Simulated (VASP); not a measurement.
SiO3:

```
Si O
1.0
    -2.28249    2.28249    2.28249
     2.28249   -2.28249    2.28249
     2.28249    2.28249   -2.28249
Si O
1 3
Direct
  0.00000 0.00000 0.00000
  0.00000 0.50000 0.50000
  0.50000 0.00000 0.50000
  0.50000 0.50000 0.00000
```

The cell was generated, and may not be a known phase.

* Program: VASP 6.6.1
* Task: relaxation of cell and atoms
* Functional: PBE
* Potentials or basis: VASP PAW PBE potentials, release 64 (Si, O)
* Cutoff: 600 eV
* k mesh: 6 × 6 × 6
* Occupations: gaussian, width 0.2 eV
* Spin: no spin polarisation

At the start: pressure -27.3 GPa; volume 11.89 Å³/atom.

Question: How do energy, volume and symmetry change on relaxing?

Answer: Over 3 steps the energy falls by 388.2 meV/atom and the volume is 8.51 Å³/atom (-28.4 %); space group Im-3m (No. 229, to 0.1 Å) before and after.

The path:
| step | energy change (eV) | largest force (eV/Å) | pressure (GPa) | volume (Å³) |
| --- | --- | --- | --- | --- |
| 1 | 0.0000 | 0.0000 | -27.31 | 47.56 |
| 2 | -1.5413 | 0.0000 | -4.24 | 34.93 |
| 3 | -1.5529 | 0.0000 | 0.08 | 34.06 |

Final structure:
```
Si O
1.0
    -2.04203    2.04203    2.04203
     2.04203   -2.04203    2.04203
     2.04203    2.04203   -2.04203
Si O
1 3
Direct
  0.00000 0.00000 0.00000
  0.00000 0.50000 0.50000
  0.50000 0.00000 0.50000
  0.50000 0.50000 0.00000
```

Caveat: the volume moved by over 15 % at a fixed basis, so the end points are rough.

The PBE cell relaxation behind this (4 atoms in its input) took 34 s (wall time) on one MPI rank of Intel Xeon 8481C. The command was `mpirun -np 1 vasp_std > vasp.out`. The host was shared, so the time is rough.
